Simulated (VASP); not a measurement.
Wanted: the native input for a VASP 6.6.1 run.

- Task: single point
- Functional: PBEsol
- Potentials or basis: VASP PAW PBE potentials, release 64 (Cs_sv, Cl)
- Cutoff: 500 eV
- k mesh: 6 × 6 × 6
- Occupations: gaussian, width 0.05 eV
- Spin: no spin polarisation
- Dipole correction: no
- Further INCAR settings: ALGO = Normal; EDIFF = 1e-06; NBANDS = 15

The structure of CsCl lies in POSCAR:

```
CsCl
1.0
    0.0000000000      3.7908000000      3.7908000000
    3.7908000000      0.0000000000      3.7908000000
    3.7908000000      3.7908000000      0.0000000000
Cs Cl
1 1
Direct
    0.0000000000      0.0000000000      0.0000000000
    0.5000000000      0.5000000000      0.5000000000
```

This cell differs from its parent crystal: strain +0.080 along x and y, +0.080 along z.

The input as run:

INCAR

```
SYSTEM = CsCl
PREC = Accurate ; ENCUT = 500
EDIFF = 1E-6 ; ISMEAR = 0
SIGMA = 0.05 ; LREAL = .FALSE.
LASPH = .TRUE. ; NELM = 120
ALGO = Normal ; ISIF = 2
LWAVE = .FALSE. ; LCHARG = .FALSE.
GGA = PS ; NBANDS = 15
GGA_COMPAT = .FALSE.
```

KPOINTS

```
Automatic mesh
0
G
  6 6 6
  0 0 0
```

Potentials or basis: VASP PAW PBE potentials, release 64 (Cs_sv, Cl).

Run with:

```console
$ cat potpaw_PBE.64/Cs_sv/POTCAR potpaw_PBE.64/Cl/POTCAR > POTCAR
$ mpirun -np 1 vasp_std > vasp.out
```

Results of the run:

```yaml
Pressure: -2.0 GPa
Band_gap_on_the_k_mesh: 4.21 eV, direct
```

Caveat: the cell differs from its parent crystal (strain +0.080 along x and y, +0.080 along z); the PAW data sets were made with another functional, which shifts forces and pressure a little; spin-orbit coupling is left out, which moves the levels of the heavy elements.

Run time: 49 s on 1 thread of Intel Xeon 8259CL, on a shared host, peak memory 0.24 GiB.
